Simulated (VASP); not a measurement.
# CoH4 (P-3m1) in VASP: single point with PBE

Aim: the single point of CoH4 with PBE.

Program: VASP 6.6.1. These are calculated values, not measurements. Logs are shortened: lines on timing, memory, paths and dates and some standing lists are left out, and cuts for length are marked.

### Step 1. The cell of the first run

Symmetry: P-3m1, No. 164, trigonal system. Conventional cell: a = 2.371 Å, b = 2.371 Å, c = 7.625 Å, α = 90.00°, β = 90.00°, γ = 120.00°. Within 2.4 Å of Co (site symmetry -3m) lie 6 H at 1.71 Å and 6 Co at 2.37 Å. H (site symmetry 3m) has 3 Co at 1.71 Å and 12 H at 2.30 to 2.46 Å within 2.5 Å. H (site symmetry 3m) has 12 H at 2.30 to 2.37 Å within 3.0 Å.

The cell was generated, and may not be a known phase.

### Step 2. Single point, PBE, collinear spin, ferromagnetic start

INCAR

```
SYSTEM = CoH4
  PREC = Accurate
  ENCUT = 540
  EDIFF = 1E-6
  ISMEAR = 0
  SIGMA = 0.1
  LREAL = .False.
  LASPH = .True.
  NELM = 300
  ALGO = All
  ISIF = 2
  LWAVE = .False.
  LCHARG = .True.
  ISPIN = 2
  MAGMOM = 3 0 0 0 0
  LORBIT = 11
  LMAXMIX = 4
  GGA = PE
  LVHAR = .True.
  NBANDS = 18
  GGA_COMPAT = .False.
  ISEARCH = 1
  KPAR = 4
```

KPOINTS

```
regular mesh
0
Gamma
  12 12 2
  0 0 0
```

POSCAR

```
CoH4
1.0
    2.3713579900      0.0000000000      0.0000000000
   -1.1856790000      2.0536562600      0.0000000000
    0.0000000000      0.0000000000      7.6250574700
Co H
1 4
Direct
    0.0000000000      0.0000000000      0.0000000000
    0.3333333300      0.6666666700      0.8658552800
    0.3333333300      0.6666666700      0.3767953500
    0.6666666700      0.3333333300      0.1341447200
    0.6666666700      0.3333333300      0.6232046500
```

Potentials or basis: VASP PAW PBE potentials, release 64 (Co, H).

The run is started by

```sh
cat potpaw_PBE.64/Co/POTCAR potpaw_PBE.64/H/POTCAR > POTCAR
mpirun -np 4 vasp_std > vasp.out
```

OUTCAR:

```text
SYSTEM = CoH4
   PREC = Accurate
   ENCUT = 540
   EDIFF = 1E-6
   ISMEAR = 0
   LREAL = .False.
   LASPH = .True.
   NELM = 300
   ISIF = 2
   ISPIN = 2
   LORBIT = 11
   GGA = PE

 ion  position               nearest neighbor table
   1  0.000  0.000  0.000-   2 1.71   4 1.71   4 1.71   2 1.71   4 1.71   2 1.71
   2  0.333  0.667  0.866-   1 1.71   1 1.71   1 1.71
   3  0.333  0.667  0.377-
   4  0.667  0.333  0.134-   1 1.71   1 1.71   1 1.71
   5  0.667  0.333  0.623-

  LATTYP: Found a hexagonal cell.
 ALAT       =     2.3713579900
 C/A-ratio  =     3.2154813833

  Lattice vectors:

 A1 = (   2.3713579900,   0.0000000000,   0.0000000000)
 A2 = (  -1.1856790000,   2.0536562600,   0.0000000000)
 A3 = (   0.0000000000,   0.0000000000,   7.6250574700)

Analysis of symmetry for initial positions (statically):
=====================================================================
 Subroutine PRICEL returns:
 Original cell was already a primitive cell.

 Routine SETGRP: Setting up the symmetry group for a
 hexagonal supercell.

 Subroutine GETGRP returns: Found 12 space group operations
 (whereof 12 operations were pure point group operations)
 out of a pool of 24 trial point group operations.

The static configuration has the point symmetry D_3d.

Analysis of symmetry for dynamics (positions and initial velocities):
=====================================================================
 Subroutine PRICEL returns:
 Original cell was already a primitive cell.

 Routine SETGRP: Setting up the symmetry group for a
 hexagonal supercell.

 Subroutine GETGRP returns: Found 12 space group operations
 (whereof 12 operations were pure point group operations)
 out of a pool of 24 trial point group operations.

The dynamic configuration has the point symmetry D_3d.

Analysis of structural, dynamic, and magnetic symmetry:
=====================================================================
 Subroutine PRICEL returns:
 Original cell was already a primitive cell.

 Routine SETGRP: Setting up the symmetry group for a
 hexagonal supercell.

 Subroutine GETGRP returns: Found 12 space group operations
 (whereof 12 operations were pure point group operations)
 out of a pool of 24 trial point group operations.

The overall configuration has the point symmetry D_3d.

 Subroutine INISYM returns: Found 12 space group operations
 (whereof 12 operations are pure point group operations),
 and found     1 'primitive' translations

----------------------------------------------------------------------------------------

                                     Primitive cell

  volume of cell :      37.1337

  direct lattice vectors                    reciprocal lattice vectors
     2.371357990  0.000000000  0.000000000     0.421699298  0.243468204  0.000000000
    -1.185679000  2.053656260  0.000000000     0.000000000  0.486936407  0.000000000
     0.000000000  0.000000000  7.625057470     0.000000000  0.000000000  0.131146553

  length of vectors
     2.371357990  2.371357992  7.625057470     0.486936407  0.486936407  0.131146553

  position of ions in fractional coordinates (direct lattice)
     0.000000000  0.000000000  0.000000000
     0.333333330  0.666666670  0.865855280
     0.333333330  0.666666670  0.376795350
     0.666666670  0.333333330  0.134144720
     0.666666670  0.333333330  0.623204650

  ion indices of the primitive-cell ions
   primitive index   ion index
                 1           1
                 2           2
                 3           3
                 4           4
                 5           5

----------------------------------------------------------------------------------------

 KPOINTS: regular mesh

Automatic generation of k-mesh.
 Grid dimensions read from file:
 generate k-points for:   12   12    2

 Generating k-lattice:

  Cartesian coordinates                     Fractional coordinates (reciprocal lattice)
     0.035141608  0.020289017  0.000000000     0.083333333 -0.000000000  0.000000000
     0.000000000  0.040578034  0.000000000     0.000000000  0.083333333  0.000000000
     0.000000000  0.000000000  0.065573276     0.000000000  0.000000000  0.500000000

  Length of vectors
     0.040578034  0.040578034  0.065573276

  Shift w.r.t. Gamma in fractional coordinates (k-lattice)
     0.000000000  0.000000000  0.000000000

 Subroutine IBZKPT returns following result:
 ===========================================

 Found     38 irreducible k-points:

 Following reciprocal coordinates:
            Coordinates               Weight
  0.000000  0.000000  0.000000      1.000000
  0.083333  0.000000  0.000000      6.000000
  0.166667 -0.000000  0.000000      6.000000
  0.250000  0.000000  0.000000      6.000000
  0.333333  0.000000  0.000000      6.000000
  0.416667 -0.000000  0.000000      6.000000
[... 16 lines left out ...]
  0.250000  0.000000  0.500000      6.000000
  0.333333  0.000000  0.500000      6.000000
 [... further k-points ...]
   k-points           NKPTS =     38   k-points in BZ     NKDIM =     38   number of bands    NBANDS=     18
   number of dos      NEDOS =    301   number of ions     NIONS =      5
   total plane-waves  NPLWV =  19440
   dimension x,y,z NGX =    18 NGY =   18 NGZ =   60
   dimension x,y,z NGXF=    36 NGYF=   36 NGZF=  120
   ions per type =               1   4
   NGX,Y,Z   is equivalent  to a cutoff of  12.62, 12.62, 13.08 a.u.
   NGXF,Y,Z  is equivalent  to a cutoff of  25.24, 25.24, 26.16 a.u.
 SYSTEM =  CoH4
   PREC   = accura    normal or accurate (medium, high low for compatibility)
   ISTART =      0    job   : 0-new  1-cont  2-samecut
   ICHARG =      2    charge: 1-file 2-atom 10-const
   ISPIN  =      2    spin polarized calculation?
   LNONCOLLINEAR =      F non collinear calculations
   LSORBIT =      F    spin-orbit coupling
   LASPH  =      T    aspherical Exc in radial PAW
   ENCUT  =  540.0 eV  39.69 Ry    6.30 a.u.   4.49  4.49 14.45*2*pi/ulx,y,z
   NELM   =    300;   NELMIN=  2; NELMDL= -5     # of ELM steps
   EDIFF  = 0.1E-05   stopping-criterion for ELM
   LREAL  =      F    real-space projection
   EDIFFG = 0.1E-04   stopping-criterion for IOM
   NSW    =      0    number of steps for IOM
   IBRION =     -1    ionic relax: 0-MD 1-quasi-New 2-CG
   NFREE  =      0    steps in history (QN), initial steepest desc. (CG)
   ISIF   =      2    stress and relaxation
   ISYM   =      2    0-nonsym 1-usesym 2-fastsym
   POTIM  = 0.5000    time-step for ionic-motion
   TEBEG  =    0.0;   TEEND  =   0.0 temperature during run
   PSTRESS=    0.0 pullay stress
   NELECT =      13.0000    total number of electrons
   NUPDOWN=      -1.0000    fix difference up-down
   EMIN   =  10.00;   EMAX   =-10.00  energy-range for DOS
   EFERMI =   0.00;   METHOD = LEGACY
   ISMEAR =     0;   SIGMA  =   0.10  broadening in eV -4-tet -1-fermi 0-gaus
   EFERMI_NEDOS =   21; number of points for ismear=-14 and -15
   IALGO  =     58    algorithm
   IMIX   =      4    mixing-type and parameters
     AMIX     =   0.40;   BMIX     =  1.00
     AMIX_MAG =   1.60;   BMIX_MAG =  1.00
  volume/ion in A,a.u.               =       7.43        50.12
  Fermi-wavevector in a.u.,A,eV,Ry     =   1.153807  2.180380 18.113046  1.331271
  Thomas-Fermi vector in A             =   2.290449
   LORBIT       =     11    0 simple, 1 ext, 2 COOP (PROOUT), +10 PAW based schemes
   GGA     = PE    functional components
   LHFCALC =     F    Hartree Fock is set to
   AEXX    =    0.0000 exact exchange contribution
   IVDW    =     0    specifies the selected vdW correction
   LEPSILON=     F    determine dielectric tensor
   LRPA    =     F    only Hartree local field effects (RPA)
 spin polarized calculation
 Gauss-broadening in eV      SIGMA  =   0.10
  energy-cutoff  :      540.00
  volume of cell :       37.13
 maximum number of plane-waves:      1083
 NGX is ok and might be reduce to    18

 number of electron      13.0000007 magnetization      -0.0004322

 number of electron      13.0000007 magnetization       0.0013169

 Free energy of the ion-electron system (eV)
  ---------------------------------------------------
  ext. energy  EPLUGINS =         0.00000000
  ---------------------------------------------------
  free energy    TOTEN  =       -16.02639702 eV

  energy without entropy =      -16.01851263  energy(sigma->0) =      -16.02245482

 E-fermi :   1.3010     XC(G=0):  -9.5165

 val. band max:        1.2806553528   @ k =   0.2500   0.2500   0.0000
 cond. band min:       1.3205622888   @ k =   0.0833   0.0000   0.5000
 fundamental gap:      0.0399069360
 Fermi energy:         1.3009808988

 spin component 1

 k-point     1 :       0.0000    0.0000    0.0000
  band No.  band energies     occupation
      1      -8.9857      1.00000
      2      -5.1006      1.00000
      3      -4.2239      1.00000
      4      -1.1964      1.00000
      5      -0.7886      1.00000
      6      -0.7886      1.00000
[... 481 lines left out ...]
      5       0.0568      1.00000
      6       0.7596      1.00000
[... 10 lines left out ...]
     17      22.5133      0.00000
     18      23.6444      0.00000

 [... further k-points ...]

 spin component 2

 k-point     1 :       0.0000    0.0000    0.0000
  band No.  band energies     occupation
      1      -8.9860      1.00000
      2      -5.1009      1.00000
      3      -4.2225      1.00000
      4      -1.1953      1.00000
      5      -0.7874      1.00000
      6      -0.7874      1.00000
[... 481 lines left out ...]
      5       0.0580      1.00000
      6       0.7613      1.00000
[... 10 lines left out ...]
     17      23.7176      0.00000
     18      27.0395      0.00000

 [... further k-points ...]

------------------------ aborting loop because EDIFF is reached ----------------------------------------

  FORCE on cell =-STRESS in cart. coord.  units (eV):
  Direction    XX          YY          ZZ          XY          YZ          ZX
  --------------------------------------------------------------------------------------
  -------------------------------------------------------------------------------------
  Total       -0.9357015     -0.9357015     -1.4575832      0.0000000     -0.0000000     -0.0000000
  in kB      -40.3719675    -40.3719674    -62.8891819      0.0000001     -0.0000000     -0.0000000
  external PRESSURE =     -47.8777056 kB  Pullay stress =       0.0000000 kB

 VOLUME and BASIS-vectors are now :
 -----------------------------------------------------------------------------
  energy-cutoff  :      540.00
  volume of cell :       37.13
      direct lattice vectors                 reciprocal lattice vectors
     2.371357990  0.000000000  0.000000000     0.421699298  0.243468204  0.000000000
    -1.185679000  2.053656260  0.000000000     0.000000000  0.486936407  0.000000000
     0.000000000  0.000000000  7.625057470     0.000000000  0.000000000  0.131146553

 POSITION                                       TOTAL-FORCE (eV/Angst)
 -----------------------------------------------------------------------------------
      0.00000      0.00000      0.00000        -0.000000      0.000000      0.000000
     -0.00000      1.36910      6.60220         0.000000     -0.000000      0.282994
     -0.00000      1.36910      2.87309        -0.000000      0.000000      0.399262
      1.18568      0.68455      1.02286         0.000000      0.000000     -0.282994
      1.18568      0.68455      4.75197         0.000000     -0.000000     -0.399262
 -----------------------------------------------------------------------------------
    total drift:                                0.000000      0.000000      0.000000

  FREE ENERGIE OF THE ION-ELECTRON SYSTEM (eV)
  ---------------------------------------------------
  free  energy   TOTEN  =       -16.0263970150 eV

  energy  without entropy=      -16.0185122063  energy(sigma->0) =      -16.02245461

 total charge

# of ion       s       p       d       tot
------------------------------------------
    1        0.493   0.662   7.465   8.620
    2        0.510   0.026   0.000   0.536
    3        0.329   0.003   0.000   0.332
    4        0.510   0.026   0.000   0.536
    5        0.329   0.003   0.000   0.332
--------------------------------------------------
tot          2.172   0.719   7.465  10.356

 magnetization (x)

# of ion       s       p       d       tot
------------------------------------------
    1       -0.000  -0.000   0.002   0.001
    2       -0.000  -0.000   0.000  -0.000
    3        0.000   0.000   0.000   0.000
    4       -0.000  -0.000   0.000  -0.000
    5        0.000   0.000   0.000   0.000
--------------------------------------------------
tot         -0.000  -0.000   0.002   0.001
```

It took 89 s on 4 MPI ranks of Intel Xeon Platinum 8559C (Emerald Rapids), shared host; peak memory 0.22 GiB.

Results:

```yaml
Free_energy: -16.0264 eV
Pressure: -4.8 GPa
Largest_force: 0.399 eV/Å
Net_moment: 0.00 μB per cell
Valence_electrons_inside_the_program's_atomic_spheres: Co 8.62; H 0.54, 0.33 (each value once)
```

Forces in eV/Å, atoms in the order of the input:
```
Co   0.000  0.000  0.000
H    0.000  0.000  0.283
H    0.000  0.000  0.399
H    0.000  0.000 -0.283
H    0.000  0.000 -0.399
```

Stress tensor (GPa, compression positive):
```
-4.04  0.00  0.00
 0.00 -4.04  0.00
 0.00  0.00 -6.29
```

Levels at points of the mesh, in eV from the Fermi level:
Spin up:
| k point | band 4 | band 5 | band 6 | band 7 | band 8 | band 9 |
| --- | --- | --- | --- | --- | --- | --- |
| (0.00, 0.00, 0.00) | -2.50 | -2.09 | -2.09 | -1.14 | -0.09 | -0.09 |
| (0.50, 0.00, 0.00) | -0.82 | -0.62 | 0.37 | 0.36 | 1.40 | 3.95 |
| (0.00, 0.00, 0.50) | -3.61 | -2.09 | -2.09 | -1.26 | -0.09 | -0.09 |
| (0.50, 0.00, 0.50) | -0.82 | -0.62 | 0.35 | 0.37 | 1.31 | 4.04 |
Spin down:
```tsv
k point	band 4	band 5	band 6	band 7	band 8	band 9
(0.00, 0.00, 0.00)	-2.50	-2.09	-2.09	-1.13	-0.09	-0.09
(0.50, 0.00, 0.00)	-0.82	-0.62	0.36	0.37	1.41	3.95
(0.00, 0.00, 0.50)	-3.61	-2.09	-2.09	-1.26	-0.09	-0.09
(0.50, 0.00, 0.50)	-0.82	-0.62	0.35	0.37	1.31	4.04
```

Caveat: the k points lie up to 0.41 Å⁻¹ apart; the moments typed at the start vanished in this run.
